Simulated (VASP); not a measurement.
# K (P6_3/mmc) in VASP: further runs

The runs below take K through relaxation of cell and atoms, with PBEsol.

Everything below comes from runs of VASP 6.6.1. Logs are shortened: lines on timing, memory, paths and dates and some standing lists are left out, and cuts for length are marked.

**1. The cell of the first run**

The structure is hexagonal, space group P6_3/mmc (No. 194). The conventional cell has a = 3.651 Å, b = 3.651 Å, c = 11.856 Å, α = 90.00°, β = 90.00°, γ = 120.00°. K (site symmetry -3m) has 12 K at 3.64 to 3.65 Å within 4.8 Å. Within 4.8 Å of K (site symmetry -6m2) lie 12 K at 3.64 to 3.65 Å.

This isn't the form of K at room conditions, which is bcc.

**2. Relaxation of cell and atoms, PBEsol, target pressure 15 GPa, at which the enthalpy is minimised**

The input, INCAR:

```
SYSTEM = K
PREC = Accurate
ENCUT = 600
EDIFF = 1E-6
ISMEAR = 0
SIGMA = 0.1
LREAL = .False.
LASPH = .True.
NELM = 80
ALGO = Fast
ISIF = 3
LWAVE = .False.
LCHARG = .False.
GGA = PS
IBRION = 2
NSW = 70
EDIFFG = -0.008
PSTRESS = 150.0
```

The input, KPOINTS:

```
regular mesh
0
Gamma
  12 12 4
  0 0 0
```

The input, POSCAR:

```
K
1.0
    3.6513979427      0.0000000000      0.0000000000
   -1.8256989713      3.1622033777      0.0000000000
    0.0000000000      0.0000000000     11.8564774842
K
4
Direct
    0.0000000000      0.0000000000      0.0000000000
    0.3333333333      0.6666666667      0.7500000000
    0.0000000000      0.0000000000      0.5000000000
    0.6666666667      0.3333333333      0.2500000000
```

Potentials or basis: VASP PAW PBE potentials, release 64 (K_sv).

The run is started by

```console
$ cat potpaw_PBE.64/K_sv/POTCAR > POTCAR
$ mpirun -np 1 vasp_std > vasp.out
```

OUTCAR:

```text
SYSTEM = K
   PREC = Accurate
   ENCUT = 600
   EDIFF = 1E-6
   ISMEAR = 0
   LREAL = .False.
   LASPH = .True.
   NELM = 80
   ISIF = 3
   GGA = PS
   IBRION = 2
   NSW = 70
   EDIFFG = -0.008
   PSTRESS = 150.0

 ion  position               nearest neighbor table
   1  0.000  0.000  0.000-   2 3.64   4 3.64   2 3.64   4 3.64   4 3.64   2 3.64
   2  0.333  0.667  0.750-   1 3.64   3 3.64   1 3.64   3 3.64   1 3.64   3 3.64
   3  0.000  0.000  0.500-   2 3.64   4 3.64   2 3.64   4 3.64   4 3.64   2 3.64
   4  0.667  0.333  0.250-   1 3.64   3 3.64   1 3.64   3 3.64   1 3.64   3 3.64

  LATTYP: Found a hexagonal cell.
 ALAT       =     3.6513979427
 C/A-ratio  =     3.2471063604

  Lattice vectors:

 A1 = (   3.6513979427,   0.0000000000,   0.0000000000)
 A2 = (  -1.8256989713,   3.1622033777,   0.0000000000)
 A3 = (   0.0000000000,   0.0000000000,  11.8564774842)

Analysis of symmetry for initial positions (statically):
=====================================================================
 Subroutine PRICEL returns:
 Original cell was already a primitive cell.

 Routine SETGRP: Setting up the symmetry group for a
 hexagonal supercell.

 Subroutine GETGRP returns: Found 24 space group operations
 (whereof 12 operations were pure point group operations)
 out of a pool of 24 trial point group operations.

The static configuration has the point symmetry D_3d.
 The point group associated with its full space group is D_6h.

Analysis of symmetry for dynamics (positions and initial velocities):
=====================================================================
 Subroutine PRICEL returns:
 Original cell was already a primitive cell.

 Routine SETGRP: Setting up the symmetry group for a
 hexagonal supercell.

 Subroutine GETGRP returns: Found 24 space group operations
 (whereof 12 operations were pure point group operations)
 out of a pool of 24 trial point group operations.

The dynamic configuration has the point symmetry D_3d.
 The point group associated with its full space group is D_6h.

 Subroutine INISYM returns: Found 24 space group operations
 (whereof 12 operations are pure point group operations),
 and found     1 'primitive' translations

----------------------------------------------------------------------------------------

                                     Primitive cell

  volume of cell :     136.9004

  direct lattice vectors                    reciprocal lattice vectors
     3.651397943  0.000000000  0.000000000     0.273867712  0.158117597  0.000000000
    -1.825698971  3.162203378  0.000000000     0.000000000  0.316235194  0.000000000
     0.000000000  0.000000000 11.856477484     0.000000000  0.000000000  0.084342082

  length of vectors
     3.651397943  3.651397943 11.856477484     0.316235194  0.316235194  0.084342082

  position of ions in fractional coordinates (direct lattice)
     0.000000000  0.000000000  0.000000000
     0.333333333  0.666666667  0.750000000
     0.000000000  0.000000000  0.500000000
     0.666666667  0.333333333  0.250000000

  ion indices of the primitive-cell ions
   primitive index   ion index
                 1           1
                 2           2
                 3           3
                 4           4

----------------------------------------------------------------------------------------

 KPOINTS: regular mesh

Automatic generation of k-mesh.
 Grid dimensions read from file:
 generate k-points for:   12   12    4

 Generating k-lattice:

  Cartesian coordinates                     Fractional coordinates (reciprocal lattice)
     0.022822309  0.013176466  0.000000000     0.083333333  0.000000000  0.000000000
     0.000000000  0.026352933  0.000000000     0.000000000  0.083333333  0.000000000
     0.000000000  0.000000000  0.021085521     0.000000000  0.000000000  0.250000000

  Length of vectors
     0.026352933  0.026352933  0.021085521

  Shift w.r.t. Gamma in fractional coordinates (k-lattice)
     0.000000000  0.000000000  0.000000000

 Subroutine IBZKPT returns following result:
 ===========================================

 Found     57 irreducible k-points:

 Following reciprocal coordinates:
            Coordinates               Weight
  0.000000  0.000000  0.000000      1.000000
  0.083333  0.000000  0.000000      6.000000
  0.166667 -0.000000  0.000000      6.000000
  0.250000 -0.000000  0.000000      6.000000
  0.333333  0.000000  0.000000      6.000000
  0.416667  0.000000  0.000000      6.000000
[... 16 lines left out ...]
  0.250000 -0.000000  0.250000     12.000000
  0.333333  0.000000  0.250000     12.000000
 [... further k-points ...]
   k-points           NKPTS =     57   k-points in BZ     NKDIM =     57   number of bands    NBANDS=     22
   number of dos      NEDOS =    301   number of ions     NIONS =      4
   total plane-waves  NPLWV =  86400
   dimension x,y,z NGX =    30 NGY =   30 NGZ =   96
   dimension x,y,z NGXF=    60 NGYF=   60 NGZF=  192
   ions per type =               4
   NGX,Y,Z   is equivalent  to a cutoff of  13.66, 13.66, 13.46 a.u.
   NGXF,Y,Z  is equivalent  to a cutoff of  27.32, 27.32, 26.92 a.u.
 SYSTEM =  K
   PREC   = accura    normal or accurate (medium, high low for compatibility)
   ISTART =      0    job   : 0-new  1-cont  2-samecut
   ICHARG =      2    charge: 1-file 2-atom 10-const
   ISPIN  =      1    spin polarized calculation?
   LNONCOLLINEAR =      F non collinear calculations
   LSORBIT =      F    spin-orbit coupling
   LASPH  =      T    aspherical Exc in radial PAW
   ENCUT  =  600.0 eV  44.10 Ry    6.64 a.u.   7.29  7.29 23.68*2*pi/ulx,y,z
   NELM   =     80;   NELMIN=  2; NELMDL= -5     # of ELM steps
   EDIFF  = 0.1E-05   stopping-criterion for ELM
   LREAL  =      F    real-space projection
   EDIFFG = -.8E-02   stopping-criterion for IOM
   NSW    =     70    number of steps for IOM
   IBRION =      2    ionic relax: 0-MD 1-quasi-New 2-CG
   NFREE  =      1    steps in history (QN), initial steepest desc. (CG)
   ISIF   =      3    stress and relaxation
   ISYM   =      2    0-nonsym 1-usesym 2-fastsym
   POTIM  = 0.5000    time-step for ionic-motion
   TEBEG  =    0.0;   TEEND  =   0.0 temperature during run
   PSTRESS=  150.0 pullay stress
   NELECT =      36.0000    total number of electrons
   NUPDOWN=      -1.0000    fix difference up-down
   EMIN   =  10.00;   EMAX   =-10.00  energy-range for DOS
   EFERMI =   0.00;   METHOD = LEGACY
   ISMEAR =     0;   SIGMA  =   0.10  broadening in eV -4-tet -1-fermi 0-gaus
   EFERMI_NEDOS =   21; number of points for ismear=-14 and -15
   IALGO  =     68    algorithm
   IMIX   =      4    mixing-type and parameters
     AMIX     =   0.40;   BMIX     =  1.00
     AMIX_MAG =   1.60;   BMIX_MAG =  1.00
  volume/ion in A,a.u.               =      34.23       230.96
  Fermi-wavevector in a.u.,A,eV,Ry     =   1.048836  1.982012 14.967174  1.100056
  Thomas-Fermi vector in A             =   2.183774
   LORBIT       =      0    0 simple, 1 ext, 2 COOP (PROOUT), +10 PAW based schemes
   GGA     = PS    functional components
   LHFCALC =     F    Hartree Fock is set to
   AEXX    =    0.0000 exact exchange contribution
   IVDW    =     0    specifies the selected vdW correction
   LEPSILON=     F    determine dielectric tensor
   LRPA    =     F    only Hartree local field effects (RPA)
 conjugate gradient relaxation of ions
 non-spin polarized calculation
 RMM-DIIS sequential band-by-band and
 Gauss-broadening in eV      SIGMA  =   0.10
  energy-cutoff  :      600.00
  volume of cell :      136.90
 maximum number of plane-waves:      4619
 NGX is ok and might be reduce to    30

--------------------------------------- Ionic step        1  -------------------------------------------

 number of electron      35.9999998 magnetization

 Free energy of the ion-electron system (eV)
  ---------------------------------------------------
  ext. energy  EPLUGINS =         0.00000000
  ---------------------------------------------------
  free energy    TOTEN  =        -1.86033060 eV

  energy without entropy =       -1.84208400  energy(sigma->0) =       -1.85120730

------------------------ aborting loop because EDIFF is reached ----------------------------------------

  FORCE on cell =-STRESS in cart. coord.  units (eV):
  Direction    XX          YY          ZZ          XY          YZ          ZX
  --------------------------------------------------------------------------------------
  -------------------------------------------------------------------------------------
  Total        8.7544520      8.7544520      8.7335815      0.0000000     -0.0000000      0.0000000
  in kB      102.4554116    102.4554116    102.2111598      0.0000000     -0.0000000      0.0000000
  external PRESSURE =     -47.6260056 kB  Pullay stress =     150.0000000 kB
[... 225 lines left out ...]
  enthalpy is  TOTEN    =        10.6625261693 eV   P V=       11.0387587920

--------------------------------------- Ionic step        7  -------------------------------------------

 number of electron      36.0000001 magnetization

 Free energy of the ion-electron system (eV)
  ---------------------------------------------------
  ext. energy  EPLUGINS =         0.00000000
  ---------------------------------------------------
  free energy    TOTEN  =        -0.38125212 eV

  energy without entropy =       -0.35741319  energy(sigma->0) =       -0.36933266

 E-fermi :   3.0987     XC(G=0):  -8.5990

 val. band max:        3.0924562747   @ k =   0.3333   0.1667   0.2500
 cond. band min:       3.1067857579   @ k =   0.4167   0.0833   0.2500
 fundamental gap:      0.0143294832
 Fermi energy:         3.0987148938

 k-point     1 :       0.0000    0.0000    0.0000
  band No.  band energies     occupation
      1     -29.1857      2.00000
      2     -29.1009      2.00000
      3     -29.0980      2.00000
      4     -29.0110      2.00000
      5     -13.3115      2.00000
      6     -12.7920      2.00000
[... 574 lines left out ...]
      6     -13.0672      2.00000
[... 14 lines left out ...]
     21       4.4921      0.00000
     22       4.9109      0.00000

 [... further k-points ...]
[... 5 lines left out ...]
  --------------------------------------------------------------------------------------
  -------------------------------------------------------------------------------------
  Total       11.0203413     11.0203413     11.0258377      0.0000000      0.0000000      0.0000000
  in kB      149.6848358    149.6848358    149.7594911      0.0000000      0.0000000      0.0000000
  external PRESSURE =      -0.2902791 kB  Pullay stress =     150.0000000 kB
[... 19 lines left out ...]
  FREE ENERGIE OF THE ION-ELECTRON SYSTEM (eV)
  ---------------------------------------------------
  free  energy   TOTEN  =        -0.3812521195 eV

  energy  without entropy=       -0.3574131938  energy(sigma->0) =       -0.36933266

  enthalpy is  TOTEN    =        10.6622927352 eV   P V=       11.0435448547

 reached required accuracy - stopping structural energy minimisation
```

Run time: 29 min. Hardware: 1 thread of Oxide Virtual Turin-like, shared host; peak memory 0.36 GiB.

What came out:

- Free energy: -0.3813 eV
- Relaxed volume: 29.49 Å³/atom
- Relaxed cell: a = 3.454 Å, b = 3.454 Å, c = 11.419 Å, α = 90.00°, β = 90.00°, γ = 120.00°
- Space group after relaxing (to 0.1 Å): P6_3/mmc (No. 194)
- Energy change on relaxing (the run minimises the enthalpy): +369.8 meV/atom
- Ionic steps: 7
- Pressure after relaxing: 15.0 GPa
- Band gap on the k mesh: zero (bands 18 and 19 overlap by 2.94 eV)

The path:
| step | energy change (eV) | largest force (eV/Å) | pressure (GPa) | volume (Å³) |
| --- | --- | --- | --- | --- |
| 1 | 0.0000 | 0.0000 | 10.24 | 136.90 |
| 2 | 1.5033 | 0.0000 | 15.10 | 117.72 |
| 3 | 1.4712 | 0.0000 | 15.00 | 118.06 |
| 4 | 1.4720 | 0.0000 | 14.99 | 118.04 |
| 5 | 1.4751 | 0.0000 | 14.99 | 118.00 |
| 6 | 1.4841 | 0.0000 | 14.96 | 117.91 |
| 7 | 1.4791 | 0.0000 | 14.97 | 117.96 |

Final structure:
```xyz
4
Lattice="3.4537 0.0000 0.0000 -1.7268 2.9910 0.0000 0.0000 0.0000 11.4192" Properties=species:S:1:pos:R:3 pbc="T T T"
K     0.0000    0.0000    0.0000
K     0.0000    1.9940    8.5644
K     0.0000    0.0000    5.7096
K     1.7268    0.9970    2.8548
```

Caveat: the cell is relaxed towards a set pressure, so the run minimises the enthalpy, not the energy; the PAW data sets were made with another functional, which shifts forces and pressure a little.

**3. Relaxation of cell and atoms, PBEsol, target pressure 60 GPa, at which the enthalpy is minimised**

This run uses another cell than the first one, of 19.49 Å³/atom.

The input, INCAR:

```
SYSTEM = K
PREC = Accurate ; ENCUT = 600
EDIFF = 1E-6 ; ISMEAR = 0
SIGMA = 0.1 ; LREAL = .FALSE.
LASPH = .TRUE. ; NELM = 80
ALGO = Fast ; ISIF = 3
LWAVE = .FALSE. ; LCHARG = .FALSE.
GGA = PS ; IBRION = 2
NSW = 70 ; EDIFFG = -0.008
PSTRESS = 600.0
```

The input, KPOINTS:

```
regular mesh
0
G
  18 18 4
  0 0 0
```

The input, POSCAR:

```
K
1.0
    3.0064947562      0.0000000000      0.0000000000
   -1.5032473781      2.6037008352      0.0000000000
    0.0000000000      0.0000000000      9.9566730196
K
4
Direct
    0.0000000000      0.0000000000      0.0000000000
    0.3333333333      0.6666666667      0.7500000000
    0.0000000000      0.0000000000      0.5000000000
    0.6666666667      0.3333333333      0.2500000000
```

Potentials or basis: VASP PAW PBE potentials, release 64 (K_sv).

The run is started by

```console
$ cat potpaw_PBE.64/K_sv/POTCAR > POTCAR
$ mpirun -np 1 vasp_std > vasp.out
```

It took 43 min on 1 thread of Oxide Virtual Turin-like, shared host; peak memory 0.31 GiB.

It converged, with:

* Free energy: 12.3474 eV
* Relaxed volume: 13.15 Å³/atom
* Relaxed cell: a = 2.657 Å, b = 2.657 Å, c = 8.601 Å, α = 90.00°, β = 90.00°, γ = 120.00°
* Space group after relaxing (to 0.1 Å): P6_3/mmc (No. 194)
* Energy change on relaxing (the run minimises the enthalpy): +1713.8 meV/atom
* Ionic steps: 10
* Pressure after relaxing: 60.0 GPa
* Band gap on the k mesh: zero (bands 18 and 19 overlap by 2.17 eV)

The path:
```tsv
step	energy change (eV)	largest force (eV/Å)	pressure (GPa)	volume (Å³)
1	0.0000	0.0000	34.36	77.94
2	8.9765	0.0000	83.40	47.79
3	6.4088	0.0000	56.30	53.85
4	6.7487	0.0000	59.07	52.90
5	6.9117	0.0000	60.55	52.47
6	6.7849	0.0000	59.38	52.80
7	6.7505	0.0000	59.08	52.89
8	6.7965	0.0000	59.50	52.76
9	6.8474	0.0000	59.96	52.62
10	6.8550	0.0000	60.02	52.60
```

Final structure:
```yaml
crystal:
  lattice:
    - [2.65738, 0.00000, 0.00000]
    - [-1.32869, 2.30136, 0.00000]
    - [0.00000, 0.00000, 8.60129]
  atoms:
    - { symbol: K, position: [0.00000, 0.00000, 0.00000] }
    - { symbol: K, position: [0.33333, 0.66667, 0.75000] }
    - { symbol: K, position: [0.00000, 0.00000, 0.50000] }
    - { symbol: K, position: [0.66667, 0.33333, 0.25000] }
```

Levels at points of the mesh, in eV from the Fermi level:
```
           k point  band 15  band 16  band 17  band 18  band 19  band 20  band 21  band 22
(0.00, 0.00, 0.00)   -14.50   -14.40    -0.72    -0.50     0.54     0.60     3.63     3.63
(0.50, 0.00, 0.00)   -15.36   -15.16    -2.53    -2.25    -1.01    -0.36     0.32     1.47
(0.00, 0.00, 0.50)   -14.61   -14.61    -0.33    -0.33     0.36     0.36     3.80     3.80
(0.50, 0.00, 0.50)   -15.40   -15.40    -1.98    -1.98    -0.89    -0.89     0.07     0.07
```

Caveat: the cell is relaxed towards a set pressure, so the run minimises the enthalpy, not the energy; the volume moved by over 15 % at a fixed basis, so the end points are rough; the highest band is partly filled, so the run has too few bands; the PAW data sets were made with another functional, which shifts forces and pressure a little.
